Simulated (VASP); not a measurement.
# ScAsS (P2) in VASP: single point with PBE

Aim: the single point of ScAsS with PBE.

Program: VASP 6.6.1. These are calculated values, not measurements. Logs are shortened: lines on timing, memory, paths and dates and some standing lists are left out, and cuts for length are marked.

## Step 1: The cell of the first run

The structure is monoclinic, space group P2 (No. 3). The conventional cell has a = 3.643 Å, b = 3.963 Å, c = 8.900 Å, α = 90.00°, β = 100.48°, γ = 90.00°. Within 3.5 Å of Sc (site symmetry 1) lie 3 S at 2.62 to 2.75 Å and 4 As at 2.71 to 2.86 Å. Within 3.1 Å of As (site symmetry 1) lie 2 S at 2.33 to 3.08 Å and 4 Sc at 2.71 to 2.86 Å. Within 3.1 Å of S (site symmetry 2) lie 2 As at 2.33 Å and 2 Sc at 2.75 Å. Within 3.5 Å of S (site symmetry 2) lie 4 Sc at 2.62 to 2.66 Å and 4 As at 3.08 to 3.45 Å.

## Step 2: Single point, PBE

File INCAR:

```
  PREC = Accurate
  ENCUT = 520
  EDIFF = 1E-6
  ISMEAR = 0
  SIGMA = 0.01
  LREAL = False
  LASPH = True
  NELM = 100
  ALGO = Normal
  ISIF = 2
  LWAVE = False
  LCHARG = False
  GGA = PE
  NBANDS = 31
```

File KPOINTS:

```
regular mesh
0
Gamma
  10 10 4
```

File POSCAR:

```
ScAsS
1.0
    3.6425404978      0.0000000000      0.0060632526
    0.0000000000      3.9631534980      0.0000000000
   -1.6331191698      0.0000000000      8.7493502217
Sc As S
2 2 2
Direct
    0.8969611488      0.5170350106      0.7855564329
    0.1030388512      0.5170350106      0.2144435671
    0.3357423346      0.0223298725      0.7051538300
    0.6642576654      0.0223298725      0.2948461700
    0.0000000000      0.3202095474      0.5000000000
    0.5000000000      0.6005881841      0.0000000000
```

Potentials or basis: VASP PAW PBE potentials, release 64 (Sc_sv, As, S).

Command:

```bash
cat potpaw_PBE.64/Sc_sv/POTCAR potpaw_PBE.64/As/POTCAR potpaw_PBE.64/S/POTCAR > POTCAR
mpirun -np 1 vasp_std > vasp.out
```

OUTCAR:

```text
PREC = Accurate
   ENCUT = 520
   EDIFF = 1E-6
   ISMEAR = 0
   LREAL = False
   LASPH = True
   NELM = 100
   ISIF = 2
   GGA = PE

 ion  position               nearest neighbor table
   1  0.897  0.517  0.786-   6 2.62   6 2.66   3 2.71   3 2.74   5 2.75   3 2.83   3 2.86
   2  0.103  0.517  0.214-   6 2.62   6 2.66   4 2.71   4 2.74   5 2.75   4 2.83   4 2.86
   3  0.336  0.022  0.705-   5 2.33   1 2.71   1 2.74   1 2.83   1 2.86
   4  0.664  0.022  0.295-   5 2.33   2 2.71   2 2.74   2 2.83   2 2.86
   5  0.000  0.320  0.500-   3 2.33   4 2.33   1 2.75   2 2.75
   6  0.500  0.601  0.000-   1 2.62   2 2.62   2 2.66   1 2.66

  LATTYP: Found a simple monoclinic cell.
 ALAT       =     3.6425455441
 B/A-ratio  =     1.0880175553
 C/A-ratio  =     2.4434728343
 COS(beta)  =    -0.1818504719

  Lattice vectors:

 A1 = (   3.6425404978,   0.0000000000,   0.0060632526)
 A2 = (   0.0000000000,   3.9631534980,   0.0000000000)
 A3 = (  -1.6331191698,   0.0000000000,   8.7493502217)

Analysis of symmetry for initial positions (statically):
=====================================================================
 Subroutine PRICEL returns:
 Original cell was already a primitive cell.

 Routine SETGRP: Setting up the symmetry group for a
 simple monoclinic supercell.

 Subroutine GETGRP returns: Found  2 space group operations
 (whereof  2 operations were pure point group operations)
 out of a pool of  4 trial point group operations.

The static configuration has the point symmetry C_2 .

Analysis of symmetry for dynamics (positions and initial velocities):
=====================================================================
 Subroutine PRICEL returns:
 Original cell was already a primitive cell.

 Routine SETGRP: Setting up the symmetry group for a
 simple monoclinic supercell.

 Subroutine GETGRP returns: Found  2 space group operations
 (whereof  2 operations were pure point group operations)
 out of a pool of  4 trial point group operations.

The dynamic configuration has the point symmetry C_2 .

 Subroutine INISYM returns: Found  2 space group operations
 (whereof  2 operations are pure point group operations),
 and found     1 'primitive' translations

----------------------------------------------------------------------------------------

                                     Primitive cell

  volume of cell :     126.3444

  direct lattice vectors                    reciprocal lattice vectors
[... 97 lines left out ...]
   EDIFFG = 0.1E-04   stopping-criterion for IOM
   NSW    =      0    number of steps for IOM
   IBRION =     -1    ionic relax: 0-MD 1-quasi-New 2-CG
   NFREE  =      0    steps in history (QN), initial steepest desc. (CG)
   ISIF   =      2    stress and relaxation
   ISYM   =      2    0-nonsym 1-usesym 2-fastsym
   POTIM  = 0.5000    time-step for ionic-motion
   TEBEG  =    0.0;   TEEND  =   0.0 temperature during run
   PSTRESS=    0.0 pullay stress
   NELECT =      44.0000    total number of electrons
   NUPDOWN=      -1.0000    fix difference up-down
   EMIN   =  10.00;   EMAX   =-10.00  energy-range for DOS
   EFERMI =   0.00;   METHOD = LEGACY
   ISMEAR =     0;   SIGMA  =   0.01  broadening in eV -4-tet -1-fermi 0-gaus
   EFERMI_NEDOS =   21; number of points for ismear=-14 and -15
   IALGO  =     38    algorithm
   IMIX   =      4    mixing-type and parameters
     AMIX     =   0.40;   BMIX     =  1.00
     AMIX_MAG =   1.60;   BMIX_MAG =  1.00
  volume/ion in A,a.u.               =      21.06       142.10
  Fermi-wavevector in a.u.,A,eV,Ry     =   1.151791  2.176570 18.049799  1.326623
  Thomas-Fermi vector in A             =   2.288446
   LORBIT       =      0    0 simple, 1 ext, 2 COOP (PROOUT), +10 PAW based schemes
   GGA     = PE    functional components
   LHFCALC =     F    Hartree Fock is set to
   AEXX    =    0.0000 exact exchange contribution
   IVDW    =     0    specifies the selected vdW correction
   LEPSILON=     F    determine dielectric tensor
   LRPA    =     F    only Hartree local field effects (RPA)
 non-spin polarized calculation
 Gauss-broadening in eV      SIGMA  =   0.01
  energy-cutoff  :      520.00
  volume of cell :      126.34
 maximum number of plane-waves:      3438
   NGX = 13   NGY = 15   NGZ = 33

 number of electron      44.0000004 magnetization

 Free energy of the ion-electron system (eV)
  ---------------------------------------------------
  ext. energy  EPLUGINS =         0.00000000
  ---------------------------------------------------
  free energy    TOTEN  =       -36.02891823 eV

  energy without entropy =      -36.02890696  energy(sigma->0) =      -36.02891259

 E-fermi :   4.7763     XC(G=0):  -9.8910

 val. band max:        4.7635124498   @ k =   0.0000   0.1000   0.0000
 cond. band min:       4.7890151753   @ k =   0.0000   0.1000   0.0000
 fundamental gap:      0.0255027255
 Fermi energy:         4.7762938020

 k-point     1 :       0.0000    0.0000    0.0000
  band No.  band energies     occupation
      1     -45.0271      2.00000
      2     -45.0251      2.00000
      3     -23.7543      2.00000
      4     -23.7163      2.00000
      5     -23.6323      2.00000
      6     -23.6295      2.00000
[... 805 lines left out ...]
     30       7.8198      0.00000
     31       8.0526      0.00000

 [... further k-points ...]

------------------------ aborting loop because EDIFF is reached ----------------------------------------

  FORCE on cell =-STRESS in cart. coord.  units (eV):
  Direction    XX          YY          ZZ          XY          YZ          ZX
  --------------------------------------------------------------------------------------
  -------------------------------------------------------------------------------------
  Total        0.1427860      0.1393955      0.1474202      0.0000000      0.0000000      0.0080490
  in kB        1.8106739      1.7676783      1.8694401      0.0000000      0.0000000      0.1020695
  external PRESSURE =       1.8159307 kB  Pullay stress =       0.0000000 kB

 VOLUME and BASIS-vectors are now :
 -----------------------------------------------------------------------------
  energy-cutoff  :      520.00
  volume of cell :      126.34
      direct lattice vectors                 reciprocal lattice vectors
     3.642540498  0.000000000  0.006063253     0.274448395  0.000000000  0.051227454
     0.000000000  3.963153498  0.000000000     0.000000000  0.252324317  0.000000000
    -1.633119170  0.000000000  8.749350222    -0.000190191  0.000000000  0.114258701

 POSITION                                       TOTAL-FORCE (eV/Angst)
 -----------------------------------------------------------------------------------
      1.98431      2.04909      6.87855        -0.000883      0.002479      0.003139
      0.02511      2.04909      1.87687         0.000883      0.002479     -0.003139
      0.07135      0.08850      6.17167         0.012701     -0.016216      0.006834
      1.93807      0.08850      2.58374        -0.012701     -0.016216     -0.006834
     -0.81656      1.26904      4.37468         0.000000      0.018375      0.000000
      1.82127      2.38022      0.00303         0.000000      0.009099      0.000000
 -----------------------------------------------------------------------------------
    total drift:                                0.000000      0.000210     -0.000001

  FREE ENERGIE OF THE ION-ELECTRON SYSTEM (eV)
  ---------------------------------------------------
  free  energy   TOTEN  =       -36.0289182281 eV

  energy  without entropy=      -36.0289069569  energy(sigma->0) =      -36.02891259
```

OSZICAR:

```text
N       E                     dE             d eps       ncg     rms          rms(c)
DAV:   1     0.567721701041E+03    0.56772E+03   -0.19473E+04  8200   0.135E+03
DAV:   2     0.328148030806E+02   -0.53491E+03   -0.52373E+03  8880   0.464E+02
DAV:   3    -0.363242224026E+02   -0.69139E+02   -0.66347E+02 13879   0.158E+02
DAV:   4    -0.396678831906E+02   -0.33437E+01   -0.33255E+01 13792   0.332E+01
DAV:   5    -0.397076788603E+02   -0.39796E-01   -0.39756E-01 13177   0.432E+00    0.141E+01
DAV:   6    -0.361112726121E+02    0.35964E+01   -0.12752E+01 13344   0.276E+01    0.653E+00
DAV:   7    -0.360471706513E+02    0.64102E-01   -0.49683E-01 13208   0.459E+00    0.370E+00
DAV:   8    -0.360284227108E+02    0.18748E-01   -0.11793E-01 12053   0.190E+00    0.401E-01
DAV:   9    -0.360284719113E+02   -0.49200E-04   -0.16051E-02 12008   0.758E-01    0.256E-01
DAV:  10    -0.360286905719E+02   -0.21866E-03   -0.18740E-03 12776   0.303E-01    0.140E-01
DAV:  11    -0.360288867408E+02   -0.19617E-03   -0.47537E-04 13296   0.148E-01    0.395E-02
DAV:  12    -0.360289228401E+02   -0.36099E-04   -0.15763E-04 13048   0.104E-01    0.308E-02
DAV:  13    -0.360289182378E+02    0.46023E-05   -0.79206E-05 13168   0.756E-02    0.104E-02
DAV:  14    -0.360289181972E+02    0.40588E-07   -0.12483E-05 13072   0.291E-02    0.532E-03
DAV:  15    -0.360289182281E+02   -0.30917E-07   -0.13713E-06  8272   0.100E-02
   1 F= -.36028918E+02 E0= -.36028913E+02  d E =-.112713E-04
```

stdout:

```text
POSCAR found type information on POSCAR ScAsS
 POSCAR found :  3 types and       6 ions
 scaLAPACK will be used
 LDA part: xc-table for (Slater+PW92), standard interpolation
 POSCAR, INCAR and KPOINTS ok, starting setup
 FFT: planning ... GRIDC
 FFT: planning ... GRID_SOFT
 FFT: planning ... GRID
 WAVECAR not read
 entering main loop
```

Wall time 14 min (1 thread of Intel Xeon Platinum 8259CL at 2.50GHz (Skylake/Cascade Lake), shared host); peak memory 0.56 GiB.

Results:

* Free energy: -36.0289 eV
* Pressure: 0.2 GPa
* Largest force: 0.022 eV/Å
* Band gap on the k mesh: 0.03 eV

Forces in eV/Å, atoms in the order of the input:
```
Sc  -0.001  0.002  0.003
Sc   0.001  0.002 -0.003
As   0.013 -0.016  0.007
As  -0.013 -0.016 -0.007
S    0.000  0.018  0.000
S    0.000  0.009  0.000
```

Caveat: semilocal functionals underestimate gaps, and a narrow one can read as zero.
